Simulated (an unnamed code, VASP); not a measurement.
**Si7N in VASP and in the unnamed code**

```
Si N
1.0
     3.59832    2.07749    6.48011
    -3.59832    2.07749    6.48011
     0.00000   -4.15498    6.48011
Si N
14 2
Direct
  0.43941 0.43941 0.43941
  0.56059 0.56059 0.56059
  0.43703 0.94397 0.43703
  0.56297 0.05603 0.56297
  0.56297 0.56297 0.05603
  0.43703 0.43703 0.94397
  0.96096 0.96096 0.40007
  0.40007 0.96096 0.96096
  0.96096 0.40007 0.96096
  0.59993 0.03904 0.03904
  0.03904 0.03904 0.59993
  0.03904 0.59993 0.03904
  0.94397 0.43703 0.43703
  0.05603 0.56297 0.56297
  0.09489 0.09489 0.09489
  0.90511 0.90511 0.90511
```

Change from the starting cell: built by hand: N-substituted diamond Si, paired three-coordinate N (R-3m, No. 166).

Alike in both runs: functional PBE; k mesh 6 × 6 × 6; occupations gaussian, width 0.1 eV; no spin polarisation.

The unnamed code relaxed the structure, and its values are those at the end. VASP's run is a single point on that final structure, the one shown.

|  | VASP | unnamed code |
| --- | --- | --- |
| version | VASP 6.6.1 | unnamed code |
| potentials or method | VASP PAW PBE potentials, release 64 (Si, N) | scalar-relativistic, plane waves, PAW |
| plane-wave cutoff (eV) | 520 | 420 |
| valence electrons in the cell | 66 | 66 |

```csv
,VASP,unnamed code,unnamed code less VASP
gap on the k mesh at the Fermi level (eV),none,none,-
pressure (GPa),-0.1,0.0,+0.10
rms of the force components (eV/Å),0.004,0.002,-0.0024
```

A gap of «none» marks a metal or a gap that the smearing closes.

Run times:

- unnamed code: 47 s of wall time on 1 thread of an AMD EPYC 9R45 (Zen 5), started by `dft run input.yaml --threads 1 --pin off --max-ram 2560MiB --backend cpu --events-out ev --progress --plain --runs-dir out`.

Each run was timed once on a shared host, so it is rough. The unnamed code's time covers its whole relaxation, of 5 steps. The unnamed code was a development build.
